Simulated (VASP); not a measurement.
# MgSnO2 (P1) in VASP: single point with PBE

Aim: the single point of MgSnO2 with PBE.

All numbers are computed with VASP 6.6.1; they aren't measurements. Logs are shortened: lines on timing, memory, paths and dates and some standing lists are left out, and cuts for length are marked.

### 1 The cell of the first run

The typed cell holds 8 atoms: a = 5.502 Å, b = 5.034 Å, c = 5.823 Å, α = 98.66°, β = 95.03°, γ = 69.09°.

### 2 Single point, PBE

Contents of INCAR:

```
PREC = Accurate ; ENCUT = 520
EDIFF = 1E-6 ; ISMEAR = 0
SIGMA = 0.2 ; LREAL = F
LASPH = T ; NELM = 100
ALGO = Normal ; ISIF = 2
LWAVE = F ; LCHARG = F
GGA = PE ; NBANDS = 38
```

Contents of KPOINTS:

```
regular mesh
0
Gamma
  4 4 4
```

Contents of POSCAR:

```
MgSnO2
1.0
    5.4154407950      0.9543663170     -0.1896442861
    0.9445415493      4.9331188971     -0.3429049898
   -0.2367955107     -0.4459871495      5.8011106894
Mg Sn O
2 2 4
Direct
    0.2777701854      0.7580984920      0.0141177161
    0.4618551636      0.5774643828      0.4661478960
    0.0238237250      0.2771290042      0.5669852661
    0.6191599021      0.0823875847     -0.0936658422
    0.2323062288     -0.0695584973      0.3544697822
   -0.0001242329      0.0456254095      0.8373691683
    0.5350224568      0.4207584671      0.1502560664
    0.3501865713      0.4080951570      0.7043199471
```

Potentials or basis: VASP PAW PBE potentials, release 64 (Mg, Sn_d, O).

Started as:

```sh
$ cat potpaw_PBE.64/Mg/POTCAR potpaw_PBE.64/Sn_d/POTCAR potpaw_PBE.64/O/POTCAR > POTCAR
$ mpirun -np 1 vasp_std > vasp.out
```

OUTCAR:

```text
PREC = Accurate
   ENCUT = 520
   EDIFF = 1E-6
   ISMEAR = 0
   LREAL = F
   LASPH = T
   NELM = 100
   ISIF = 2
   GGA = PE

 ion  position               nearest neighbor table
   1  0.278  0.758  0.014-   7 2.00   6 2.02   5 2.04   8 2.28   2 2.89   4 3.05   4 3.24   2 3.33
                             4 3.45
   2  0.462  0.577  0.466-   7 1.91   5 1.94   8 1.98   1 2.89   3 2.97   1 3.33   3 3.40   3 3.48
                             4 3.61   4 3.68
   3  0.024  0.277  0.567-   5 2.02   6 2.13   8 2.18   2 2.97   2 3.40   2 3.48   4 3.57   4 3.57

   4  0.619  0.082  0.906-   7 1.99   6 2.11   8 2.19   1 3.05   1 3.24   1 3.45   3 3.57   3 3.57
                             2 3.61   2 3.68
   5  0.232  0.930  0.354-   2 1.94   3 2.02   1 2.04
   6  1.000  0.046  0.837-   1 2.02   4 2.11   3 2.13
   7  0.535  0.421  0.150-   2 1.91   4 1.99   1 2.00
   8  0.350  0.408  0.704-   2 1.98   3 2.18   4 2.19   1 2.28

  LATTYP: Found a triclinic cell.
 ALAT       =     5.0344219751
 B/A-ratio  =     1.7247374811
 C/A-ratio  =     1.6966578503
 COS(alpha) =     0.0309130793
 COS(beta)  =     0.4620725145
 COS(gamma) =     0.8059982950

  Lattice vectors:

 A1 = (   0.9445415493,   4.9331188971,  -0.3429049898)
 A2 = (   6.3599823443,   5.8874852141,  -0.5325492759)
 A3 = (  -4.2341037350,   4.4247397296,  -5.9543713931)

Analysis of symmetry for initial positions (statically):
=====================================================================
 Subroutine PRICEL returns:
 Original cell was already a primitive cell.

 Routine SETGRP: Setting up the symmetry group for a
 triclinic supercell.

 Subroutine GETGRP returns: Found  1 space group operations
 (whereof  1 operations were pure point group operations)
 out of a pool of  2 trial point group operations.

The static configuration has the point symmetry C_1 .

Analysis of symmetry for dynamics (positions and initial velocities):
=====================================================================
 Subroutine PRICEL returns:
 Original cell was already a primitive cell.

 Routine SETGRP: Setting up the symmetry group for a
 triclinic supercell.

 Subroutine GETGRP returns: Found  1 space group operations
 (whereof  1 operations were pure point group operations)
 out of a pool of  2 trial point group operations.

The dynamic configuration has the point symmetry C_1 .

 Subroutine INISYM returns: Found  1 space group operations
 (whereof  1 operations are pure point group operations),
 and found     1 'primitive' translations

----------------------------------------------------------------------------------------

                                     Primitive cell

  volume of cell :     148.8551

  direct lattice vectors                    reciprocal lattice vectors
     5.415440795  0.954366317 -0.189644286     0.191223844 -0.036264750  0.005017545
     0.944541549  4.933118897 -0.342904990    -0.036624926  0.210746371  0.014707107
    -0.236795511 -0.445987150  5.801110689     0.004086397  0.011271735  0.173414152

  length of vectors
     5.502161305  5.034421975  5.823045756     0.194696857  0.214410161  0.173828130

  position of ions in fractional coordinates (direct lattice)
     0.277770185  0.758098492  0.014117716
     0.461855164  0.577464383  0.466147896
     0.023823725  0.277129004  0.566985266
     0.619159902  0.082387585  0.906334158
     0.232306229  0.930441503  0.354469782
     0.999875767  0.045625409  0.837369168
     0.535022457  0.420758467  0.150256066
     0.350186571  0.408095157  0.704319947

  ion indices of the primitive-cell ions
   primitive index   ion index
                 1           1
                 2           2
                 3           3
                 4           4
                 5           5
                 6           6
                 7           7
                 8           8

----------------------------------------------------------------------------------------

 KPOINTS: regular mesh

Automatic generation of k-mesh.
 Grid dimensions read from file:
 generate k-points for:    4    4    4

 Generating k-lattice:

  Cartesian coordinates                     Fractional coordinates (reciprocal lattice)
     0.047805961 -0.009066188  0.001254386     0.250000000 -0.000000000  0.000000000
    -0.009156232  0.052686593  0.003676777    -0.000000000  0.250000000  0.000000000
     0.001021599  0.002817934  0.043353538     0.000000000  0.000000000  0.250000000

  Length of vectors
     0.048674214  0.053602540  0.043457032

  Shift w.r.t. Gamma in fractional coordinates (k-lattice)
     0.000000000  0.000000000  0.000000000

 Subroutine IBZKPT returns following result:
 ===========================================

 Found     36 irreducible k-points:

 Following reciprocal coordinates:
            Coordinates               Weight
  0.000000  0.000000  0.000000      1.000000
  0.250000  0.000000  0.000000      2.000000
  0.500000  0.000000  0.000000      1.000000
  0.000000  0.250000  0.000000      2.000000
  0.250000  0.250000  0.000000      2.000000
  0.500000  0.250000  0.000000      2.000000
[... 16 lines left out ...]
 -0.000000 -0.250000  0.250000      2.000000
  0.250000 -0.250000  0.250000      2.000000
 [... further k-points ...]
   k-points           NKPTS =     36   k-points in BZ     NKDIM =     36   number of bands    NBANDS=     38
   number of dos      NEDOS =    301   number of ions     NIONS =      8
   total plane-waves  NPLWV =  80640
   dimension x,y,z NGX =    42 NGY =   40 NGZ =   48
   dimension x,y,z NGXF=    84 NGYF=   80 NGZF=   96
   ions per type =               2   2   4
   NGX,Y,Z   is equivalent  to a cutoff of  12.69, 13.21, 13.70 a.u.
   NGXF,Y,Z  is equivalent  to a cutoff of  25.38, 26.42, 27.41 a.u.
 SYSTEM =  unknown system
   PREC   = accura    normal or accurate (medium, high low for compatibility)
   ISTART =      0    job   : 0-new  1-cont  2-samecut
   ICHARG =      2    charge: 1-file 2-atom 10-const
   ISPIN  =      1    spin polarized calculation?
   LNONCOLLINEAR =      F non collinear calculations
   LSORBIT =      F    spin-orbit coupling
   LASPH  =      T    aspherical Exc in radial PAW
   ENCUT  =  520.0 eV  38.22 Ry    6.18 a.u.  10.23  9.36 10.83*2*pi/ulx,y,z
   NELM   =    100;   NELMIN=  2; NELMDL= -5     # of ELM steps
   EDIFF  = 0.1E-05   stopping-criterion for ELM
   LREAL  =      F    real-space projection
   EDIFFG = 0.1E-04   stopping-criterion for IOM
   NSW    =      0    number of steps for IOM
   IBRION =     -1    ionic relax: 0-MD 1-quasi-New 2-CG
   NFREE  =      0    steps in history (QN), initial steepest desc. (CG)
   ISIF   =      2    stress and relaxation
   ISYM   =      2    0-nonsym 1-usesym 2-fastsym
   POTIM  = 0.5000    time-step for ionic-motion
   TEBEG  =    0.0;   TEEND  =   0.0 temperature during run
   PSTRESS=    0.0 pullay stress
   NELECT =      56.0000    total number of electrons
   NUPDOWN=      -1.0000    fix difference up-down
   EMIN   =  10.00;   EMAX   =-10.00  energy-range for DOS
   EFERMI =   0.00;   METHOD = LEGACY
   ISMEAR =     0;   SIGMA  =   0.20  broadening in eV -4-tet -1-fermi 0-gaus
   EFERMI_NEDOS =   21; number of points for ismear=-14 and -15
   IALGO  =     38    algorithm
   IMIX   =      4    mixing-type and parameters
     AMIX     =   0.40;   BMIX     =  1.00
     AMIX_MAG =   1.60;   BMIX_MAG =  1.00
  volume/ion in A,a.u.               =      18.61       125.57
  Fermi-wavevector in a.u.,A,eV,Ry     =   1.181815  2.233307 19.003088  1.396688
  Thomas-Fermi vector in A             =   2.318082
   LORBIT       =      0    0 simple, 1 ext, 2 COOP (PROOUT), +10 PAW based schemes
   GGA     = PE    functional components
   LHFCALC =     F    Hartree Fock is set to
   AEXX    =    0.0000 exact exchange contribution
   IVDW    =     0    specifies the selected vdW correction
   LEPSILON=     F    determine dielectric tensor
   LRPA    =     F    only Hartree local field effects (RPA)
 non-spin polarized calculation
 Gauss-broadening in eV      SIGMA  =   0.20
  energy-cutoff  :      520.00
  volume of cell :      148.86
 maximum number of plane-waves:      4044
 NGX is ok and might be reduce to    42
   NGX = 21   NGY = 19   NGZ = 21

 number of electron      55.9999992 magnetization

 Free energy of the ion-electron system (eV)
  ---------------------------------------------------
  ext. energy  EPLUGINS =         0.00000000
  ---------------------------------------------------
  free energy    TOTEN  =       -44.42020412 eV

  energy without entropy =      -44.42020412  energy(sigma->0) =      -44.42020412

 E-fermi :   3.4380     XC(G=0):  -8.7132

 val. band max:        2.5508539322   @ k =   0.5000   0.5000   0.5000
 cond. band min:       4.8304490132   @ k =   0.5000   0.2500   0.0000
 fundamental gap:      2.2795950809
 Fermi energy:         3.4380217179

 k-point     1 :       0.0000    0.0000    0.0000
  band No.  band energies     occupation
      1     -18.1088      2.00000
      2     -18.0399      2.00000
      3     -17.9079      2.00000
      4     -17.8058      2.00000
      5     -17.7707      2.00000
      6     -17.7066      2.00000
[... 30 lines left out ...]
     37      10.4773      0.00000
     38      10.6900      0.00000

 k-point     2 :       0.2500    0.0000    0.0000
  band No.  band energies     occupation
      1     -18.0901      2.00000
      2     -18.0413      2.00000
      3     -17.9035      2.00000
      4     -17.8209      2.00000
      5     -17.7788      2.00000
      6     -17.7092      2.00000
[... 30 lines left out ...]
     37      10.4012      0.00000
     38      10.9299      0.00000
[... 859 lines left out ...]
     37      10.2226      0.00000
     38      10.9827      0.00000

 k-point    24 :       0.2500   -0.2500    0.2500
  band No.  band energies     occupation
      1     -18.0944      2.00000
      2     -18.0433      2.00000
      3     -17.9056      2.00000
      4     -17.8195      2.00000
      5     -17.7795      2.00000
      6     -17.7090      2.00000
[... 30 lines left out ...]
     37      10.6562      0.00000
     38      11.2700      0.00000

 [... further k-points ...]

------------------------ aborting loop because EDIFF is reached ----------------------------------------

  FORCE on cell =-STRESS in cart. coord.  units (eV):
  Direction    XX          YY          ZZ          XY          YZ          ZX
  --------------------------------------------------------------------------------------
  -------------------------------------------------------------------------------------
  Total        0.0335279      0.0746877     -0.0140293      0.0374067      0.0479128     -0.0553103
  in kB        0.3608723      0.8038889     -0.1510020      0.4026211      0.5157014     -0.5953237
  external PRESSURE =       0.3379198 kB  Pullay stress =       0.0000000 kB

 VOLUME and BASIS-vectors are now :
 -----------------------------------------------------------------------------
  energy-cutoff  :      520.00
  volume of cell :      148.86
      direct lattice vectors                 reciprocal lattice vectors
     5.415440795  0.954366317 -0.189644286     0.191223844 -0.036264750  0.005017545
     0.944541549  4.933118897 -0.342904990    -0.036624926  0.210746371  0.014707107
    -0.236795511 -0.445987150  5.801110689     0.004086397  0.011271735  0.173414152

 POSITION                                       TOTAL-FORCE (eV/Angst)
 -----------------------------------------------------------------------------------
      2.21696      3.99859     -0.23073        -0.000551     -0.001532      0.003920
      2.93621      3.08158      2.41857         0.000501     -0.002881     -0.013313
      0.25652      1.13698      3.18960        -0.057986      0.052254     -0.022957
      3.21623      0.59312      5.11207        -0.029044     -0.081750     -0.006093
      2.05294      4.65359      1.69321         0.024120     -0.035804     -0.025880
      5.25958      0.80587      4.65241         0.047751     -0.023283      0.024880
      3.25923      2.51925      0.62591        -0.004310      0.047104      0.038451
      2.11510      2.03327      3.87949         0.019519      0.045892      0.000993
 -----------------------------------------------------------------------------------
    total drift:                               -0.001409      0.000672     -0.000163

  FREE ENERGIE OF THE ION-ELECTRON SYSTEM (eV)
  ---------------------------------------------------
  free  energy   TOTEN  =       -44.4202041174 eV

  energy  without entropy=      -44.4202041174  energy(sigma->0) =      -44.42020412
```

It took 93 s on 1 thread of Intel Xeon 6975P-C (Granite Rapids), shared host; peak memory 0.37 GiB.

Results:

```yaml
Free_energy: -44.4202 eV
Pressure: 0.0 GPa
Largest_force: 0.087 eV/Å
Band_gap_on_the_k_mesh: 2.28 eV (least direct gap 2.32 eV)
```

Forces in eV/Å, atoms in the order of the input:
```
Mg  -0.001 -0.002  0.004
Mg   0.001 -0.003 -0.013
Sn  -0.058  0.052 -0.023
Sn  -0.029 -0.082 -0.006
O    0.024 -0.036 -0.026
O    0.048 -0.023  0.025
O   -0.004  0.047  0.038
O    0.020  0.046  0.001
```

Stress tensor (GPa, compression positive):
```
 0.04  0.04 -0.06
 0.04  0.08  0.05
-0.06  0.05 -0.02
```

Caveat: spin-orbit coupling is left out, which moves the levels of the heavy elements.
